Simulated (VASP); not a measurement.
# WS2 (P6_3/mmc) in VASP: relaxation of cell and atoms with LDA

Aim: the relaxation of cell and atoms of WS2 with LDA.

Everything below comes from runs of VASP 6.6.1. Logs are shortened: lines on timing, memory, paths and dates and some standing lists are left out, and cuts for length are marked.

### 1 The cell of the first run

Symmetry: P6_3/mmc, No. 194, hexagonal system. Conventional cell: a = 3.127 Å, b = 3.127 Å, c = 12.174 Å, α = 90.00°, β = 90.00°, γ = 120.00°. Within 3.2 Å of W (site symmetry -6m2) lie 6 S at 2.39 Å and 6 W at 3.13 Å. S (site symmetry 3m) has 3 W at 2.39 Å and 7 S at 3.12 to 3.13 Å within 3.2 Å.

### 2 Relaxation of cell and atoms, LDA

File INCAR:

```
ALGO     = Normal         # electronic algorithm
EDIFF    = 1E-7           # SCF threshold, eV
EDIFFG   = -0.005         # ionic threshold
ENCUT    = 600            # plane-wave cutoff, eV
GGA      = CA             # functional
IBRION   = 2              # ionic algorithm
ISIF     = 3              # what is computed and relaxed
ISMEAR   = 0              # smearing method
LASPH    = T              # aspherical terms in the spheres
LCHARG   = F              # write CHGCAR
LREAL    = F              # projectors in reciprocal space
LWAVE    = F              # write WAVECAR
NELM     = 100            # most SCF steps
NSW      = 100            # ionic steps
PREC     = Accurate       # precision mode
SIGMA    = 0.02           # smearing width, eV
```

File KPOINTS:

```
k-points
0
Gamma
  12 12 4
```

File POSCAR:

```
WS2
1.0
    3.1271618394      0.0000000000      0.0000000000
   -1.5635809197      2.7082015947      0.0000000000
    0.0000000000      0.0000000000     12.1740408593
W S
2 4
Direct
    0.3333333333      0.6666666667      0.2500000000
    0.6666666667      0.3333333333      0.7500000000
    0.3333333333      0.6666666667      0.6216625169
    0.6666666667      0.3333333333      0.1216625169
    0.3333333333      0.6666666667      0.8783374831
    0.6666666667      0.3333333333      0.3783374831
```

Potentials or basis: VASP PAW LDA potentials, release 64 (W_sv, S).

Launch:

```sh
$ cat potpaw_LDA.64/W_sv/POTCAR potpaw_LDA.64/S/POTCAR > POTCAR
$ mpirun -np 1 vasp_std > vasp.out
```

OUTCAR:

```text
EDIFF = 1E-7
   EDIFFG = -0.005
   ENCUT = 600
   GGA = CA
   IBRION = 2
   ISIF = 3
   ISMEAR = 0
   LASPH = T
   LREAL = F
   NELM = 100
   NSW = 100
   PREC = Accurate

 ion  position               nearest neighbor table
   1  0.333  0.667  0.250-   4 2.39   6 2.39   4 2.39   6 2.39   4 2.39   6 2.39
   2  0.667  0.333  0.750-   3 2.39   5 2.39   3 2.39   5 2.39   3 2.39   5 2.39
   3  0.333  0.667  0.622-   2 2.39   2 2.39   2 2.39
   4  0.667  0.333  0.122-   1 2.39   1 2.39   1 2.39
   5  0.333  0.667  0.878-   2 2.39   2 2.39   2 2.39
   6  0.667  0.333  0.378-   1 2.39   1 2.39   1 2.39

  LATTYP: Found a hexagonal cell.
 ALAT       =     3.1271618394
 C/A-ratio  =     3.8929999420

  Lattice vectors:

 A1 = (   3.1271618394,   0.0000000000,   0.0000000000)
 A2 = (  -1.5635809197,   2.7082015947,   0.0000000000)
 A3 = (   0.0000000000,   0.0000000000,  12.1740408593)

Analysis of symmetry for initial positions (statically):
=====================================================================
 Subroutine PRICEL returns:
 Original cell was already a primitive cell.

 Routine SETGRP: Setting up the symmetry group for a
 hexagonal supercell.

 Subroutine GETGRP returns: Found 24 space group operations
 (whereof 12 operations were pure point group operations)
 out of a pool of 24 trial point group operations.

The static configuration has the point symmetry D_3d.
 The point group associated with its full space group is D_6h.

Analysis of symmetry for dynamics (positions and initial velocities):
=====================================================================
 Subroutine PRICEL returns:
 Original cell was already a primitive cell.

 Routine SETGRP: Setting up the symmetry group for a
 hexagonal supercell.

 Subroutine GETGRP returns: Found 24 space group operations
 (whereof 12 operations were pure point group operations)
 out of a pool of 24 trial point group operations.

The dynamic configuration has the point symmetry D_3d.
 The point group associated with its full space group is D_6h.

 Subroutine INISYM returns: Found 24 space group operations
 (whereof 12 operations are pure point group operations),
 and found     1 'primitive' translations

----------------------------------------------------------------------------------------

                                     Primitive cell

  volume of cell :     103.1018

  direct lattice vectors                    reciprocal lattice vectors
[... 99 lines left out ...]
   IBRION =      2    ionic relax: 0-MD 1-quasi-New 2-CG
   NFREE  =      1    steps in history (QN), initial steepest desc. (CG)
   ISIF   =      3    stress and relaxation
   ISYM   =      2    0-nonsym 1-usesym 2-fastsym
   POTIM  = 0.5000    time-step for ionic-motion
   TEBEG  =    0.0;   TEEND  =   0.0 temperature during run
   PSTRESS=    0.0 pullay stress
   NELECT =      52.0000    total number of electrons
   NUPDOWN=      -1.0000    fix difference up-down
   EMIN   =  10.00;   EMAX   =-10.00  energy-range for DOS
   EFERMI =   0.00;   METHOD = LEGACY
   ISMEAR =     0;   SIGMA  =   0.02  broadening in eV -4-tet -1-fermi 0-gaus
   EFERMI_NEDOS =   21; number of points for ismear=-14 and -15
   IALGO  =     38    algorithm
   IMIX   =      4    mixing-type and parameters
     AMIX     =   0.40;   BMIX     =  1.00
     AMIX_MAG =   1.60;   BMIX_MAG =  1.00
  volume/ion in A,a.u.               =      17.18       115.96
  Fermi-wavevector in a.u.,A,eV,Ry     =   1.303129  2.462556 23.104650  1.698144
  Thomas-Fermi vector in A             =   2.434151
   LORBIT       =      0    0 simple, 1 ext, 2 COOP (PROOUT), +10 PAW based schemes
   GGA     = CA    functional components
   LHFCALC =     F    Hartree Fock is set to
   AEXX    =    0.0000 exact exchange contribution
   IVDW    =     0    specifies the selected vdW correction
   LEPSILON=     F    determine dielectric tensor
   LRPA    =     F    only Hartree local field effects (RPA)
 conjugate gradient relaxation of ions
 non-spin polarized calculation
 Gauss-broadening in eV      SIGMA  =   0.02
  energy-cutoff  :      600.00
  volume of cell :      103.10
 maximum number of plane-waves:      3481
 NGX is ok and might be reduce to    28
   NGX = 13   NGY = 13   NGZ = 49

--------------------------------------- Ionic step        1  -------------------------------------------

 number of electron      52.0000003 magnetization

 Free energy of the ion-electron system (eV)
  ---------------------------------------------------
  ext. energy  EPLUGINS =         0.00000000
  ---------------------------------------------------
  free energy    TOTEN  =       -52.52794147 eV

  energy without entropy =      -52.52794147  energy(sigma->0) =      -52.52794147

------------------------ aborting loop because EDIFF is reached ----------------------------------------

  FORCE on cell =-STRESS in cart. coord.  units (eV):
  Direction    XX          YY          ZZ          XY          YZ          ZX
  --------------------------------------------------------------------------------------
  -------------------------------------------------------------------------------------
  Total        0.2454319      0.2454319      0.2041665      0.0000000      0.0000000     -0.0000000
  in kB        3.8139541      3.8139541      3.1726996      0.0000000      0.0000000     -0.0000000
  external PRESSURE =       3.6002026 kB  Pullay stress =       0.0000000 kB
[... 107 lines left out ...]
--------------------------------------- Ionic step        4  -------------------------------------------

 number of electron      52.0000003 magnetization

 Free energy of the ion-electron system (eV)
  ---------------------------------------------------
  ext. energy  EPLUGINS =         0.00000000
  ---------------------------------------------------
  free energy    TOTEN  =       -52.52819963 eV

  energy without entropy =      -52.52819963  energy(sigma->0) =      -52.52819963

 E-fermi :   7.8627     XC(G=0): -11.4029

 val. band max:        7.7293133663   @ k =   0.0000   0.0000   0.0000
 cond. band min:       8.5879172062   @ k =   0.1667   0.1667   0.0000
 fundamental gap:      0.8586038399
 Fermi energy:         7.8627088537

 k-point     1 :       0.0000    0.0000    0.0000
  band No.  band energies     occupation
      1     -66.4220      2.00000
      2     -66.4220      2.00000
      3     -30.9806      2.00000
      4     -30.9805      2.00000
      5     -30.7633      2.00000
      6     -30.7633      2.00000
[... 805 lines left out ...]
     30       9.9801      0.00000
     31      10.6756      0.00000

 [... further k-points ...]
[... 5 lines left out ...]
  --------------------------------------------------------------------------------------
  -------------------------------------------------------------------------------------
  Total       -0.0067408     -0.0067408     -0.0140780     -0.0000000     -0.0000000      0.0000000
  in kB       -0.1045617     -0.1045617     -0.2183748     -0.0000000     -0.0000000      0.0000000
  external PRESSURE =      -0.1424994 kB  Pullay stress =       0.0000000 kB
[... 21 lines left out ...]
  FREE ENERGIE OF THE ION-ELECTRON SYSTEM (eV)
  ---------------------------------------------------
  free  energy   TOTEN  =       -52.5281996267 eV

  energy  without entropy=      -52.5281996267  energy(sigma->0) =      -52.52819963

 reached required accuracy - stopping structural energy minimisation
```

CONTCAR:

```text
WS2
   1.00000000000000
     3.1297875109365405   -0.0000000000000000   -0.0000000000000000
    -1.5648937554682703    2.7104754929527246    0.0000000000000000
     0.0000000000000000    0.0000000000000000   12.1755706121229732
  W               S
     2     4
Direct
     0.3333333332999970    0.6666666667000030    0.2500000000000000
     0.6666666667000030    0.3333333332999970    0.7500000000000000
     0.3333333332999970    0.6666666667000030    0.6216210406154636
     0.6666666667000030    0.3333333332999970    0.1216210406154636
     0.3333333332999970    0.6666666667000030    0.8783789593845364
     0.6666666667000030    0.3333333332999970    0.3783789593845363

  0.00000000E+00  0.00000000E+00  0.00000000E+00
  0.00000000E+00  0.00000000E+00  0.00000000E+00
  0.00000000E+00  0.00000000E+00  0.00000000E+00
  0.00000000E+00  0.00000000E+00  0.00000000E+00
  0.00000000E+00  0.00000000E+00  0.00000000E+00
  0.00000000E+00  0.00000000E+00  0.00000000E+00
```

Run time: 21 min. Hardware: 1 thread of Intel Xeon 8259CL, shared host; peak memory 0.31 GiB.

Results:

```
Free energy                           : -52.5282 eV
Relaxed volume                        : 17.21 Å³/atom
Relaxed cell                          : a = 3.130 Å, b = 3.130 Å, c = 12.176 Å, α = 90.00°, β = 90.00°, γ = 120.00°
Space group after relaxing (to 0.1 Å) : P6_3/mmc (No. 194)
Energy gained by relaxing             : 0.0 meV/atom
Ionic steps                           : 4
Pressure after relaxing               : 0.0 GPa
Largest force after relaxing          : 0.005 eV/Å
Band gap on the k mesh                : 0.86 eV (least direct gap 1.88 eV)
```

Forces in eV/Å, atoms in the order of the input:
```
W    0.000  0.000  0.000
W    0.000  0.000  0.000
S    0.000  0.000 -0.005
S    0.000  0.000 -0.005
S    0.000  0.000  0.005
S    0.000  0.000  0.005
```

Step by step:
```tsv
step	energy change (eV)	largest force (eV/Å)	pressure (GPa)	volume (Å³)
1	0.0000	0.0390	0.36	103.10
2	0.0011	0.0974	-0.85	103.68
3	-0.0002	0.0025	0.00	103.27
4	-0.0003	0.0046	-0.01	103.29
```

Final structure:
```cif
data_structure
_symmetry_space_group_name_H-M 'P 1'
_symmetry_Int_Tables_number 1
_cell_length_a 3.1298
_cell_length_b 3.1298
_cell_length_c 12.1756
_cell_angle_alpha 90.000
_cell_angle_beta 90.000
_cell_angle_gamma 120.000
_cell_volume 103.29
loop_
_atom_site_label
_atom_site_type_symbol
_atom_site_fract_x
_atom_site_fract_y
_atom_site_fract_z
_atom_site_occupancy
W1 W 0.33333 0.66667 0.25000 1
W2 W 0.66667 0.33333 0.75000 1
S1 S 0.33333 0.66667 0.62162 1
S2 S 0.66667 0.33333 0.12162 1
S3 S 0.33333 0.66667 0.87838 1
S4 S 0.66667 0.33333 0.37838 1
```

Levels at points of the mesh, in eV from the valence-band top:
```tsv
k point	band 22	band 23	band 24	band 25	band 26	band 27	band 28	band 29	band 30	band 31
(0.00, 0.00, 0.00)	-2.23	-2.23	-1.45	-1.39	0.00	2.32	2.32	2.33	2.33	2.39
(0.50, 0.00, 0.00)	-2.80	-1.97	-1.77	-1.73	-1.58	2.32	2.38	2.55	2.94	3.06
(0.00, 0.00, 0.50)	-2.26	-2.26	-2.26	-0.33	-0.33	2.31	2.31	2.31	2.31	2.51
(0.50, 0.00, 0.50)	-2.95	-1.85	-1.85	-1.66	-1.66	2.35	2.35	2.78	2.78	3.38
```

Caveat: spin-orbit coupling is left out, which moves the levels of the heavy elements. A k mesh can miss the band edges.
